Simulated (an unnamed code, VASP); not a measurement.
Two plane-wave programs on TaO3

Contents of INCAR:

```
SYSTEM = TaO3
ALGO = Normal ; DIPOL = 0.5 0.5 0.295
EDIFF = 1E-6 ; ENCUT = 520
GGA = PE ; GGA_COMPAT = .False.
IDIPOL = 3 ; ISIF = 2
ISMEAR = 0 ; ISPIN = 2
IVDW = 12 ; LASPH = .True.
LCHARG = .False. ; LDIPOL = .True.
LMAXMIX = 4 ; LORBIT = 11
LREAL = .False. ; LWAVE = .False.
MAGMOM = 0 0 0 2 ; NBANDS = 26
NELM = 200 ; NELMDL = -8
PREC = Accurate ; SIGMA = 0.1
```

KPOINTS

```
k-points
0
Gamma
  9 9 1
  0 0 0
```

The input POSCAR:

```
TaO3
1.0
    3.0290624782      0.0000000000      0.0000000000
   -1.5145312391      2.6232450558      0.0000000000
    0.0000000000      0.0000000000     19.2535936247
Ta O
1 3
Direct
    0.0000000000      0.0000000000      0.2662773980
    0.3333333333      0.6666666667      0.3248013720
    0.6666666667      0.3333333333      0.2077534240
    1.2222222222     -0.2222222222      0.3824529471
```

Input for the unnamed code:

```yaml
crystal:
  lattice:
    - [3.0290624782, 0.0, 0.0]
    - [-1.5145312391, 2.6232450558, 0.0]
    - [0.0, 0.0, 19.2535936247]
  atoms:
    - { symbol: Ta, position: [0.0, 0.0, 0.266277398] }
    - { symbol: O, position: [0.3333333333, 0.6666666667, 0.324801372] }
    - { symbol: O, position: [0.6666666667, 0.3333333333, 0.207753424] }
    - { symbol: O, position: [1.2222222222, -0.2222222222, 0.3824529471], spin: 2.0 }
basis:
  ecutwfc: 420
kpoints:
  mp_grid: { grid: [9, 9, 1] }
hamiltonian:
  xc: pbe
  dispersion: d3bj
scf:
  occupations: { method: gaussian, width: 0.1 }
output:
  forces: true
  eigenvalues: true
  populations: true
magnetization:
  spin_polarized: true
efield:
  axis: 3
  dipole_correction: true
  ramp_width: 0.04
```

Alike in both runs: task single point; functional PBE; dispersion D3(BJ); k mesh 9 × 9 × 1; occupations gaussian, width 0.1 eV; collinear spin.

|  | VASP | unnamed code |
| --- | --- | --- |
| version | VASP 6.6.1 | unnamed code |
| potentials or method | VASP PAW PBE potentials, release 64 (Ta_pv, O) | scalar-relativistic, plane waves, PAW |
| plane-wave cutoff (eV) | 520 | 420 |
| valence electrons in the cell | 29 | 31 |

VASP gave:

| Item | Value |
| --- | --- |
| gap on the k mesh at the Fermi level (eV) | none |
| rms of the force components (eV/Å) | 2.836 |
| net moment per atom (μB) | 0.00 |

Which values does the unnamed code return?

gap on the k mesh at the Fermi level (eV): none; rms of the force components (eV/Å): 2.551; net moment per atom (μB): 0.00.

Atom by atom the forces differ by 0.298 eV/Å (rms over components). A gap of «none» marks a metal or a gap that the smearing closes. VASP's potentials hold 29 valence electrons a cell and the unnamed code's 31, so a difference there can come from the potentials and not from the codes. The unnamed code's warnings: seeded moment not kept.

Spin-orbit coupling is off throughout. Noted on VASP's run: the standard files for N, O and F lose accuracy on very short bonds.

How long it took:

- unnamed code: 15 s of wall time on 1 thread of an Intel Xeon 6975P-C (Granite Rapids), started by `dft run input.yaml --threads 1 --pin off --max-ram 3072MiB --backend cpu --events-out ev --progress --plain --runs-dir out`.

Each time is that of a single run on a shared host, so it is rough. A time includes anything else that the run computed. The unnamed code was a development build.
